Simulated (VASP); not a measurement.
Wanted: the native input for a VASP 6.6.1 run.

- Task: single point
- Functional: PBE
- Potentials or basis: VASP PAW PBE potentials, release 64 (Ni)
- Cutoff: 600 eV
- k mesh: 14 × 8 × 12
- Occupations: gaussian, width 0.1 eV
- Spin: no spin polarisation
- Dipole correction: no
- Further INCAR settings: ALGO = Normal; EDIFF = 1e-06; NBANDS = 17; ISYM = 0

The structure of Ni lies in POSCAR:

```
Ni
1.0
    0.0000000000     -1.7728000000     -1.7728000000
   -3.5456000000     -1.7728000000     -1.7728000000
    0.0000000000      1.7728000000     -1.7728000000
Ni
2
Direct
    0.0000000000      0.0000000000      0.0000000000
    0.0000000000      0.5000000000      0.5000000000
```

These files were run (other wordings do the same):

INCAR

```
PREC = Accurate
ENCUT = 600
EDIFF = 1E-6
ISMEAR = 0
SIGMA = 0.1
LREAL = False
LASPH = True
NELM = 120
ALGO = Normal
ISIF = 2
LWAVE = False
LCHARG = False
GGA = PE
ISYM = 0
NBANDS = 17
GGA_COMPAT = False
```

KPOINTS

```
Automatic mesh
0
Gamma
  14 8 12
```

Potentials or basis: VASP PAW PBE potentials, release 64 (Ni).

Run with:

```console
$ cat potpaw_PBE.64/Ni/POTCAR > POTCAR
$ mpirun -np 1 vasp_std > vasp.out
```

It gave:

- Pressure: -5.5 GPa
- Band gap on the k mesh: zero (band 10 reaches 9.01 eV, above the bottom of band 11 at 8.33 eV)

Caveat: the run has no spin polarisation.

It took 6.3 min on 1 thread of AMD EPYC 7R13, on a shared host, peak memory 0.33 GiB.
